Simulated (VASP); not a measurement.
# Nb8N7O8 (a cell with a defect) in VASP: single point with PBEsol

Aim: the single point of Nb8N7O8 (a cell with a defect) with PBEsol.

Everything below comes from runs of VASP 6.6.1. Logs are shortened: lines on timing, memory, paths and dates and some standing lists are left out, and cuts for length are marked.

### 1 The cell of the first run

The cell holds a defect, 23 atoms: a = 10.090 Å, b = 5.109 Å, c = 5.271 Å, α = 90.00°, β = 100.23°, γ = 90.00°.

### 2 Single point, PBEsol

INCAR

```
SYSTEM = Nb8N7O8
PREC     = Accurate       ! precision mode
ENCUT    = 520            ! plane-wave cutoff, eV
EDIFF    = 1E-6           ! SCF threshold, eV
ISMEAR   = -1             ! smearing method
SIGMA    = 0.1            ! smearing width, eV
LREAL    = .False.        ! projectors in reciprocal space
LASPH    = .True.         ! aspherical terms in the spheres
NELM     = 120            ! most SCF steps
ALGO     = Normal         ! electronic algorithm
ISIF     = 2              ! what is computed and relaxed
LWAVE    = .False.        ! write WAVECAR
LCHARG   = .False.        ! write CHGCAR
GGA      = PS             ! functional
NBANDS   = 110            ! bands
GGA_COMPAT= .False.
```

KPOINTS

```
Automatic mesh
0
Gamma
  2 3 3
  0 0 0
```

POSCAR

```
Nb8N7O8
1.0
   10.0901720000      0.0000000000      0.0000000000
    0.0000000000      5.1090380000      0.0000000000
   -0.9362140000      0.0000000000      5.1876580000
O N Nb
8 7 8
Direct
    0.0321055119      0.3225454577      0.3544799985
    0.4726839600      0.8217967844      0.1488521410
    0.4726663780      0.6819387525      0.6471170613
    0.0306765491      0.1793455050      0.8535352562
    0.5328231124      0.3326910076      0.3533517437
    0.9730265652      0.8218719454      0.1517445830
    0.9588667700      0.6736272073      0.6435127373
    0.5279811546      0.1798583217      0.8540800107
    0.2238970657      0.7540861900      0.4765736292
    0.2772618662      0.2556451919      0.0263752931
    0.2785685285      0.2458809271      0.5279224267
    0.2226745486      0.7454906384      0.9748129117
    0.7678393088      1.2284226502      0.5231460902
    0.7782570116      0.2541572406      0.0258286109
    0.7257306581      0.7438482548      0.9678045469
    0.1491064713      0.0511346755      0.2228325383
    0.3544246449      0.5509690865      0.2803083781
    0.3515758244      0.9471552179      0.7817502619
    0.1485124656      0.4496975752      0.7202704959
    0.6483372324      0.0555186710      0.2049832506
    0.8592037767      0.5550755348      0.2725657705
    0.8572950008      0.9588863892      0.7839564597
    0.6404149235      0.4366144859      0.7224990545
```

Potentials or basis: VASP PAW PBE potentials, release 64 (O, N, Nb_sv).

Launch:

```bash
$ cat potpaw_PBE.64/O/POTCAR potpaw_PBE.64/N/POTCAR potpaw_PBE.64/Nb_sv/POTCAR > POTCAR
$ mpirun -np 1 vasp_std > vasp.out
```

OUTCAR:

```text
SYSTEM = Nb8N7O8
   PREC = Accurate
   ENCUT = 520
   EDIFF = 1E-6
   ISMEAR = -1
   LREAL = .False.
   LASPH = .True.
   NELM = 120
   ISIF = 2
   GGA = PS

 ion  position               nearest neighbor table
   1  0.032  0.323  0.354-  16 2.02  21 2.09  19 2.17
   2  0.473  0.822  0.149-  17 2.03  20 2.11  18 2.19
   3  0.473  0.682  0.647-  18 2.03  23 2.09  17 2.19
   4  0.031  0.179  0.854-  19 2.03  22 2.06  16 2.20
   5  0.533  0.333  0.353-  20 2.07  17 2.09  23 2.12
   6  0.973  0.822  0.152-  21 1.96  16 2.11  22 2.19
   7  0.959  0.674  0.644-  22 2.00  21 2.12  19 2.20
   8  0.528  0.180  0.854-  23 1.94  18 2.12  20 2.12
   9  0.224  0.754  0.477-  16 2.07  17 2.09  18 2.12  19 2.23
  10  0.277  0.256  0.026-  17 2.07  16 2.08  19 2.13  18 2.25
  11  0.279  0.246  0.528-  19 2.08  18 2.08  16 2.13  17 2.25
  12  0.223  0.745  0.975-  18 2.06  19 2.07  17 2.14  16 2.25
  13  0.768  0.228  0.523-  22 2.04  20 2.08  23 2.09  21 2.41
  14  0.778  0.254  0.026-  20 2.02  21 2.08  23 2.14  22 2.21
  15  0.726  0.744  0.968-  22 2.09  23 2.12  21 2.13  20 2.25
  16  0.149  0.051  0.223-   1 2.02   9 2.07  10 2.08   6 2.11  11 2.13   4 2.20  12 2.25
  17  0.354  0.551  0.280-   2 2.03  10 2.07   9 2.09   5 2.09  12 2.14   3 2.19  11 2.25
  18  0.352  0.947  0.782-   3 2.03  12 2.06  11 2.08   9 2.12   8 2.12   2 2.19  10 2.25
  19  0.149  0.450  0.720-   4 2.03  12 2.07  11 2.08  10 2.13   1 2.17   7 2.20   9 2.23
  20  0.648  0.056  0.205-  14 2.02   5 2.07  13 2.08   2 2.11   8 2.12  15 2.25
  21  0.859  0.555  0.273-   6 1.96  14 2.08   1 2.09   7 2.12  15 2.13  13 2.41
  22  0.857  0.959  0.784-   7 2.00  13 2.04   4 2.06  15 2.09   6 2.19  14 2.21
  23  0.640  0.437  0.722-   8 1.94   3 2.09  13 2.09  15 2.12   5 2.12  14 2.14

  LATTYP: Found a simple monoclinic cell.
 ALAT       =     5.2714601562
 B/A-ratio  =     0.9691883935
 C/A-ratio  =     1.9141133009
 COS(beta)  =    -0.1776005077

  Lattice vectors:

 A1 = (  -0.9362140000,   0.0000000000,   5.1876580000)
 A2 = (   0.0000000000,  -5.1090380000,   0.0000000000)
 A3 = (  10.0901720000,   0.0000000000,   0.0000000000)

Analysis of symmetry for initial positions (statically):
=====================================================================
 Subroutine PRICEL returns:
 Original cell was already a primitive cell.

 Routine SETGRP: Setting up the symmetry group for a
 simple monoclinic supercell.

 Subroutine GETGRP returns: Found  1 space group operations
 (whereof  1 operations were pure point group operations)
 out of a pool of  4 trial point group operations.

The static configuration has the point symmetry C_1 .

Analysis of symmetry for dynamics (positions and initial velocities):
=====================================================================
 Subroutine PRICEL returns:
 Original cell was already a primitive cell.

 Routine SETGRP: Setting up the symmetry group for a
 simple monoclinic supercell.

 Subroutine GETGRP returns: Found  1 space group operations
 (whereof  1 operations were pure point group operations)
 out of a pool of  4 trial point group operations.

The dynamic configuration has the point symmetry C_1 .

 Subroutine INISYM returns: Found  1 space group operations
 (whereof  1 operations are pure point group operations),
 and found     1 'primitive' translations

----------------------------------------------------------------------------------------

                                     Primitive cell

  volume of cell :     267.4293

  direct lattice vectors                    reciprocal lattice vectors
    10.090172000  0.000000000  0.000000000     0.099106338  0.000000000  0.017885670
     0.000000000  5.109038000  0.000000000     0.000000000  0.195731564  0.000000000
    -0.936214000  0.000000000  5.187658000     0.000000000  0.000000000  0.192765213

  length of vectors
    10.090172000  5.109038000  5.271460156     0.100707316  0.195731564  0.192765213

  position of ions in fractional coordinates (direct lattice)
     0.032105512  0.322545458  0.354479998
     0.472683960  0.821796784  0.148852141
     0.472666378  0.681938753  0.647117061
     0.030676549  0.179345505  0.853535256
     0.532823112  0.332691008  0.353351744
     0.973026565  0.821871945  0.151744583
[... 15 lines left out ...]
     0.857295001  0.958886389  0.783956460
     0.640414924  0.436614486  0.722499054

  ion indices of the primitive-cell ions
   primitive index   ion index
                 1           1
                 2           2
                 3           3
                 4           4
                 5           5
                 6           6
[... 15 lines left out ...]
                22          22
                23          23

----------------------------------------------------------------------------------------

 KPOINTS: Automatic mesh

Automatic generation of k-mesh.
 Grid dimensions read from file:
 generate k-points for:    2    3    3

 Generating k-lattice:

  Cartesian coordinates                     Fractional coordinates (reciprocal lattice)
     0.049553169  0.000000000  0.008942835     0.500000000  0.000000000  0.000000000
     0.000000000  0.065243855  0.000000000     0.000000000  0.333333333  0.000000000
     0.000000000  0.000000000  0.064255071     0.000000000  0.000000000  0.333333333

  Length of vectors
     0.050353658  0.065243855  0.064255071

  Shift w.r.t. Gamma in fractional coordinates (k-lattice)
     0.000000000  0.000000000  0.000000000

 Subroutine IBZKPT returns following result:
 ===========================================

 Found     10 irreducible k-points:

 Following reciprocal coordinates:
            Coordinates               Weight
  0.000000  0.000000  0.000000      1.000000
  0.500000  0.000000 -0.000000      1.000000
  0.000000  0.333333  0.000000      2.000000
  0.500000  0.333333 -0.000000      2.000000
  0.000000  0.000000  0.333333      2.000000
  0.500000  0.000000  0.333333      2.000000
  0.000000  0.333333  0.333333      2.000000
  0.000000  0.333333 -0.333333      2.000000
  0.500000  0.333333  0.333333      2.000000
  0.500000  0.333333 -0.333333      2.000000
   k-points           NKPTS =     10   k-points in BZ     NKDIM =     10   number of bands    NBANDS=    110
   number of dos      NEDOS =    301   number of ions     NIONS =     23
   total plane-waves  NPLWV = 128000
   dimension x,y,z NGX =    80 NGY =   40 NGZ =   40
   dimension x,y,z NGXF=   160 NGYF=   80 NGZF=   80
   ions per type =               8   7   8
   NGX,Y,Z   is equivalent  to a cutoff of  13.18, 13.02, 12.61 a.u.
   NGXF,Y,Z  is equivalent  to a cutoff of  26.36, 26.03, 25.23 a.u.
 SYSTEM =  Nb8N7O8
   PREC   = accura    normal or accurate (medium, high low for compatibility)
   ISTART =      0    job   : 0-new  1-cont  2-samecut
   ICHARG =      2    charge: 1-file 2-atom 10-const
   ISPIN  =      1    spin polarized calculation?
   LNONCOLLINEAR =      F non collinear calculations
   LSORBIT =      F    spin-orbit coupling
   LASPH  =      T    aspherical Exc in radial PAW
   ENCUT  =  520.0 eV  38.22 Ry    6.18 a.u.  18.76  9.50  9.80*2*pi/ulx,y,z
   NELM   =    120;   NELMIN=  2; NELMDL= -5     # of ELM steps
   EDIFF  = 0.1E-05   stopping-criterion for ELM
   LREAL  =      F    real-space projection
   EDIFFG = 0.1E-04   stopping-criterion for IOM
   NSW    =      0    number of steps for IOM
   IBRION =     -1    ionic relax: 0-MD 1-quasi-New 2-CG
   NFREE  =      0    steps in history (QN), initial steepest desc. (CG)
   ISIF   =      2    stress and relaxation
   ISYM   =      2    0-nonsym 1-usesym 2-fastsym
   POTIM  = 0.5000    time-step for ionic-motion
   TEBEG  =    0.0;   TEEND  =   0.0 temperature during run
   PSTRESS=    0.0 pullay stress
   NELECT =     187.0000    total number of electrons
   NUPDOWN=      -1.0000    fix difference up-down
   EMIN   =  10.00;   EMAX   =-10.00  energy-range for DOS
   EFERMI =   0.00;   METHOD = LEGACY
   ISMEAR =    -1;   SIGMA  =   0.10  broadening in eV -4-tet -1-fermi 0-gaus
   EFERMI_NEDOS =   21; number of points for ismear=-14 and -15
   IALGO  =     38    algorithm
   IMIX   =      4    mixing-type and parameters
     AMIX     =   0.40;   BMIX     =  1.00
     AMIX_MAG =   1.60;   BMIX_MAG =  1.00
  volume/ion in A,a.u.               =      11.63        78.47
  Fermi-wavevector in a.u.,A,eV,Ry     =   1.453067  2.745899 28.727398  2.111404
  Thomas-Fermi vector in A             =   2.570376
   LORBIT       =      0    0 simple, 1 ext, 2 COOP (PROOUT), +10 PAW based schemes
   GGA     = PS    functional components
   LHFCALC =     F    Hartree Fock is set to
   AEXX    =    0.0000 exact exchange contribution
   IVDW    =     0    specifies the selected vdW correction
   LEPSILON=     F    determine dielectric tensor
   LRPA    =     F    only Hartree local field effects (RPA)
 non-spin polarized calculation
  energy-cutoff  :      520.00
  volume of cell :      267.43
 maximum number of plane-waves:      7225
 NGX is ok and might be reduce to    80
   NGX = 37   NGY = 19   NGZ = 19

 number of electron     186.9999991 magnetization

 Free energy of the ion-electron system (eV)
  ---------------------------------------------------
  ext. energy  EPLUGINS =         0.00000000
  ---------------------------------------------------
  free energy    TOTEN  =      -231.68456530 eV

  energy without entropy =     -231.47713341  energy(sigma->0) =     -231.58084935

 E-fermi :   8.5979     XC(G=0): -11.9131

 val. band max:        8.5823069059   @ k =   0.0000   0.0000   0.3333
 cond. band min:       8.6088635373   @ k =   0.5000   0.0000   0.3333
 fundamental gap:      0.0265566314
 Fermi energy:         8.5978797094

 k-point     1 :       0.0000    0.0000    0.0000
  band No.  band energies     occupation
      1     -48.1175      2.00000
      2     -48.1132      2.00000
      3     -48.0699      2.00000
      4     -48.0434      2.00000
      5     -48.0399      2.00000
      6     -47.9647      2.00000
[... 97 lines left out ...]
    104      10.0044      0.00000
    105      10.1752      0.00000

 k-point     2 :       0.5000    0.0000   -0.0000
  band No.  band energies     occupation
      1     -48.1170      2.00000
      2     -48.1137      2.00000
      3     -48.0699      2.00000
      4     -48.0434      2.00000
      5     -48.0399      2.00000
      6     -47.9647      2.00000
[... 856 lines left out ...]
 k-point    10 :       0.5000    0.3333   -0.3333
  band No.  band energies     occupation
      1     -48.1149      2.00000
      2     -48.1062      2.00000
      3     -48.0670      2.00000
      4     -48.0516      2.00000
      5     -48.0425      2.00000
      6     -47.9592      2.00000
[... 97 lines left out ...]
    104      10.0721      0.00000
    105      10.1755      0.00000
 [bands above 105 left out]

------------------------ aborting loop because EDIFF is reached ----------------------------------------

  FORCE on cell =-STRESS in cart. coord.  units (eV):
  Direction    XX          YY          ZZ          XY          YZ          ZX
  --------------------------------------------------------------------------------------
  -------------------------------------------------------------------------------------
  Total      -20.1183151    -22.7186219    -21.7052766      1.1852887     -2.3968315     -0.6550307
  in kB     -120.5294431   -136.1079608   -130.0369779      7.1011010    -14.3594910     -3.9243091
  external PRESSURE =    -128.8914606 kB  Pullay stress =       0.0000000 kB

 VOLUME and BASIS-vectors are now :
 -----------------------------------------------------------------------------
  energy-cutoff  :      520.00
  volume of cell :      267.43
      direct lattice vectors                 reciprocal lattice vectors
    10.090172000  0.000000000  0.000000000     0.099106338  0.000000000  0.017885670
     0.000000000  5.109038000  0.000000000     0.000000000  0.195731564  0.000000000
    -0.936214000  0.000000000  5.187658000     0.000000000  0.000000000  0.192765213

 POSITION                                       TOTAL-FORCE (eV/Angst)
 -----------------------------------------------------------------------------------
     -0.00792      1.64790      1.83892        -0.001191     -0.000690     -0.005537
      4.63010      4.19859      0.77219        -0.000335     -0.000291      0.005360
      4.16345      3.48405      3.35702        -0.000222     -0.001321      0.004499
     -0.48956      0.91628      4.42785        -0.001429     -0.001044     -0.003702
      5.04546      1.69973      1.83307        -0.001934     -0.001251     -0.003603
      9.67594      4.19898      0.78720         0.000927      0.001196      0.004776
[... 15 lines left out ...]
      7.91630      4.89899      4.06690        -0.005838      0.009421     -0.001577
      5.78548      2.23068      3.74808         0.003718      0.004953      0.008411
 -----------------------------------------------------------------------------------
    total drift:                                0.000198      0.000581     -0.000121

  FREE ENERGIE OF THE ION-ELECTRON SYSTEM (eV)
  ---------------------------------------------------
  free  energy   TOTEN  =      -231.6845652952 eV

  energy  without entropy=     -231.4771334075  energy(sigma->0) =     -231.58084935
```

Wall time 14 min (1 thread of Oxide Virtual Turin-like, shared host); peak memory 0.41 GiB.

Results:

| Item | Value |
| --- | --- |
| Free energy | -231.6846 eV |
| Pressure | -12.9 GPa |
| Largest force | 0.014 eV/Å |
| Band gap on the k mesh | zero (an odd number of electrons rules out a gap without spin polarisation) |

Forces on the atoms (eV/Å):
```
O   -0.001 -0.001 -0.006
O    0.000  0.000  0.005
O    0.000 -0.001  0.004
O   -0.001 -0.001 -0.004
O   -0.002 -0.001 -0.004
O    0.001  0.001  0.005
O    0.001  0.005  0.003
O   -0.004 -0.003 -0.003
N    0.004  0.004  0.001
N   -0.003  0.003  0.001
N   -0.003 -0.002  0.000
N    0.005 -0.001 -0.001
N    0.001 -0.005  0.002
N   -0.005 -0.003  0.001
N    0.004 -0.001 -0.001
Nb   0.005 -0.008  0.006
Nb  -0.007 -0.006 -0.010
Nb  -0.002  0.008 -0.006
Nb   0.004  0.006  0.008
Nb   0.009  0.003 -0.002
Nb  -0.002 -0.012 -0.007
Nb  -0.006  0.009 -0.002
Nb   0.004  0.005  0.008
```

Stress tensor (GPa, compression positive):
```
-12.05   0.71  -0.39
  0.71 -13.61  -1.44
 -0.39  -1.44 -13.00
```

Levels at points of the mesh, in eV from the Fermi level:
```
           k point  band 91  band 92  band 93  band 94  band 95  band 96
(0.00, 0.00, 0.00)    -2.20    -1.86    -1.31    -0.05     0.08     0.36
(0.50, 0.00, 0.00)    -2.18    -2.02    -1.27     0.07     0.20     0.37
```

Caveat: the k points lie up to 0.41 Å⁻¹ apart, too coarse for converged energies and pressures of a metal; the PAW data sets were made with another functional, which shifts forces and pressure a little; an odd number of electrons without spin polarisation forces a metal; a magnetic or distorted state may lie lower.

The gap in the log of VASP goes by the Fermi energy; the results here count the filled bands.